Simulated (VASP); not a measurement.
# Rh (Fm-3m) in VASP: notebook, part 2 of 2

VASP 6.6.1. Earlier steps stand in the parts before.

## Step 3: Single point, PBEsol (12.98 Å³/atom)

This run uses another cell than the first one, of 12.98 Å³/atom.

INCAR reads:

```
ALGO = Normal
EDIFF = 1E-6
ENCUT = 500
GGA = PS
GGA_COMPAT = F
ISIF = 2
ISMEAR = -1
LASPH = T
LCHARG = F
LREAL = F
LWAVE = F
NBANDS = 14
NELM = 120
PREC = Accurate
SIGMA = 0.1
```

KPOINTS reads:

```
k-points
0
Gamma
  23 23 23
```

POSCAR reads:

```
Rh
1.0
    0.0000000000      1.8652857391      1.8652857391
    1.8652857391      0.0000000000      1.8652857391
    1.8652857391      1.8652857391      0.0000000000
Rh
1
Direct
    0.0000000000      0.0000000000      0.0000000000
```

Potentials or basis: VASP PAW PBE potentials, release 64 (Rh_pv).

Command:

```bash
cat potpaw_PBE.64/Rh_pv/POTCAR > POTCAR
mpirun -np 1 vasp_std > vasp.out
```

OUTCAR:

```text
EDIFF = 1E-6
   ENCUT = 500
   GGA = PS
   ISIF = 2
   ISMEAR = -1
   LASPH = T
   LREAL = F
   NELM = 120
   PREC = Accurate

 ion  position               nearest neighbor table
   1  0.000  0.000  0.000-

  LATTYP: Found a face centered cubic cell.
 ALAT       =     3.7305714782

  Lattice vectors:

 A1 = (   0.0000000000,   1.8652857391,   1.8652857391)
 A2 = (   1.8652857391,   0.0000000000,   1.8652857391)
 A3 = (   1.8652857391,   1.8652857391,   0.0000000000)

Analysis of symmetry for initial positions (statically):
=====================================================================
 Subroutine PRICEL returns:
 Original cell was already a primitive cell.

 Routine SETGRP: Setting up the symmetry group for a
 face centered cubic supercell.

 Subroutine GETGRP returns: Found 48 space group operations
 (whereof 48 operations were pure point group operations)
 out of a pool of 48 trial point group operations.

The static configuration has the point symmetry O_h .

Analysis of symmetry for dynamics (positions and initial velocities):
=====================================================================
 Subroutine PRICEL returns:
 Original cell was already a primitive cell.

 Routine SETGRP: Setting up the symmetry group for a
 face centered cubic supercell.

 Subroutine GETGRP returns: Found 48 space group operations
 (whereof 48 operations were pure point group operations)
 out of a pool of 48 trial point group operations.

The dynamic configuration has the point symmetry O_h .

 Subroutine INISYM returns: Found 48 space group operations
 (whereof 48 operations are pure point group operations),
 and found     1 'primitive' translations

----------------------------------------------------------------------------------------

                                     Primitive cell

  volume of cell :      12.9797
[... 106 lines left out ...]
     AMIX     =   0.40;   BMIX     =  1.00
     AMIX_MAG =   1.60;   BMIX_MAG =  1.00
  volume/ion in A,a.u.               =      12.98        87.59
  Fermi-wavevector in a.u.,A,eV,Ry     =   1.717974  3.246500 40.156699  2.951434
  Thomas-Fermi vector in A             =   2.794874
   LORBIT       =      0    0 simple, 1 ext, 2 COOP (PROOUT), +10 PAW based schemes
   GGA     = PS    functional components
   LHFCALC =     F    Hartree Fock is set to
   AEXX    =    0.0000 exact exchange contribution
   IVDW    =     0    specifies the selected vdW correction
   LEPSILON=     F    determine dielectric tensor
   LRPA    =     F    only Hartree local field effects (RPA)
 non-spin polarized calculation
  energy-cutoff  :      500.00
  volume of cell :       12.98
 maximum number of plane-waves:       338
   NGX =  9   NGY =  9   NGZ =  9

 number of electron      14.9999996 magnetization

 Free energy of the ion-electron system (eV)
  ---------------------------------------------------
  ext. energy  EPLUGINS =         0.00000000
  ---------------------------------------------------
  free energy    TOTEN  =        -8.13695695 eV

  energy without entropy =       -8.09715407  energy(sigma->0) =       -8.11705551

 E-fermi :  12.8388     XC(G=0): -14.5921

 val. band max:       12.8345500047   @ k =  -0.4783   0.2609   0.1304
 cond. band min:      12.8466277040   @ k =   0.3478   0.3043   0.0000
 fundamental gap:      0.0120776993
 Fermi energy:        12.8387920637

 k-point     1 :       0.0000    0.0000    0.0000
  band No.  band energies     occupation
      1     -33.5872      2.00000
      2     -33.5872      2.00000
      3     -33.5872      2.00000
      4       4.3579      2.00000
      5       9.4620      2.00000
      6       9.4620      2.00000
      7       9.4620      2.00000
      8      11.7744      1.99995
      9      11.7744      1.99995
     10      28.7171      0.00000
     11      33.0490      0.00000
     12      34.5009      0.00000
     13      34.5009      0.00000
     14      34.5009      0.00000
[... 377 lines left out ...]
      1     -34.4790      2.00000
      2     -33.7222      2.00000
      3     -33.7124      2.00000
      4       6.2412      2.00000
      5       9.3206      2.00000
      6       9.4296      2.00000
      7      12.5962      1.83751
      8      13.4642      0.00384
      9      14.3947      0.00000
     10      22.0419      0.00000
     11      28.3626      0.00000
     12      33.0524      0.00000
     13      34.3141      0.00000
     14      34.5446      0.00000

 [... further k-points ...]
[... 5 lines left out ...]
  --------------------------------------------------------------------------------------
  -------------------------------------------------------------------------------------
  Total        1.0724390      1.0724390      1.0724390      0.0000000      0.0000000      0.0000000
  in kB      132.3783869    132.3783869    132.3783869      0.0000000      0.0000000      0.0000000
  external PRESSURE =     132.3783869 kB  Pullay stress =       0.0000000 kB

 VOLUME and BASIS-vectors are now :
 -----------------------------------------------------------------------------
  energy-cutoff  :      500.00
  volume of cell :       12.98
      direct lattice vectors                 reciprocal lattice vectors
     0.000000000  1.865285739  1.865285739    -0.268055446  0.268055446  0.268055446
     1.865285739  0.000000000  1.865285739     0.268055446 -0.268055446  0.268055446
     1.865285739  1.865285739  0.000000000     0.268055446  0.268055446 -0.268055446

 POSITION                                       TOTAL-FORCE (eV/Angst)
 -----------------------------------------------------------------------------------
      0.00000      0.00000      0.00000         0.000000     -0.000000     -0.000000
 -----------------------------------------------------------------------------------
    total drift:                                0.000000      0.000000      0.000000

  FREE ENERGIE OF THE ION-ELECTRON SYSTEM (eV)
  ---------------------------------------------------
  free  energy   TOTEN  =        -8.1369569507 eV

  energy  without entropy=       -8.0971540707  energy(sigma->0) =       -8.11705551
```

OSZICAR:

```text
N       E                     dE             d eps       ncg     rms          rms(c)
DAV:   1     0.116487512985E+03    0.11649E+03   -0.84520E+03 10250   0.112E+03
DAV:   2    -0.725154092593E+01   -0.12374E+03   -0.11834E+03 11332   0.339E+02
DAV:   3    -0.874903306917E+01   -0.14975E+01   -0.14953E+01 12136   0.409E+01
DAV:   4    -0.875419056631E+01   -0.51575E-02   -0.51572E-02 11572   0.246E+00
DAV:   5    -0.875423239514E+01   -0.41829E-04   -0.41828E-04 11710   0.194E-01    0.128E+01
DAV:   6    -0.816874214326E+01    0.58549E+00   -0.90916E-01 10720   0.135E+01    0.429E+00
DAV:   7    -0.814212491052E+01    0.26617E-01   -0.26645E-02 11848   0.208E+00    0.184E+00
DAV:   8    -0.813726254649E+01    0.48624E-02   -0.54090E-03 10582   0.103E+00    0.311E-01
DAV:   9    -0.813695161464E+01    0.31093E-03   -0.23683E-04 10552   0.220E-01    0.297E-02
DAV:  10    -0.813695670449E+01   -0.50898E-05   -0.24816E-06 11574   0.179E-02    0.747E-03
DAV:  11    -0.813695695073E+01   -0.24624E-06   -0.55302E-07  5542   0.106E-02
   1 F= -.81369570E+01 E0= -.81170555E+01  d E =-.398029E-01
```

stdout:

```text
POSCAR found type information on POSCAR Rh
 POSCAR found :  1 types and       1 ions
 scaLAPACK will be used
 -----------------------------------------------------------------------------
|                                                                             |
|                                                                             |
|     You enforced a specific xc type in the INCAR file but a different       |
|     I HOPE YOU KNOW WHAT YOU ARE DOING!                                     |
|                                                                             |
 -----------------------------------------------------------------------------

 LDA part: xc-table for (Slater+PW92), standard interpolation
 POSCAR, INCAR and KPOINTS ok, starting setup
 FFT: planning ... GRIDC
 FFT: planning ... GRID_SOFT
 FFT: planning ... GRID
 WAVECAR not read
 entering main loop
```

Run time: 49 s. Hardware: 1 thread of Intel Xeon 8481C, shared host; peak memory 0.17 GiB.

What came out:

```yaml
Free_energy: -8.1370 eV
Pressure: 13.2 GPa
Band_gap_on_the_k_mesh: zero (an odd number of electrons rules out a gap without spin polarisation)
```

Levels at points of the mesh, in eV from the Fermi level:
| k point | band 3 | band 4 | band 5 | band 6 | band 7 | band 8 | band 9 | band 10 | band 11 | band 12 |
| --- | --- | --- | --- | --- | --- | --- | --- | --- | --- | --- |
| (0.00, 0.00, 0.00) | -46.43 | -8.48 | -3.38 | -3.38 | -3.38 | -1.06 | -1.06 | 15.88 | 20.21 | 21.66 |

Caveat: the cell stands under pressure; the PAW data sets were made with another functional, which shifts forces and pressure a little.
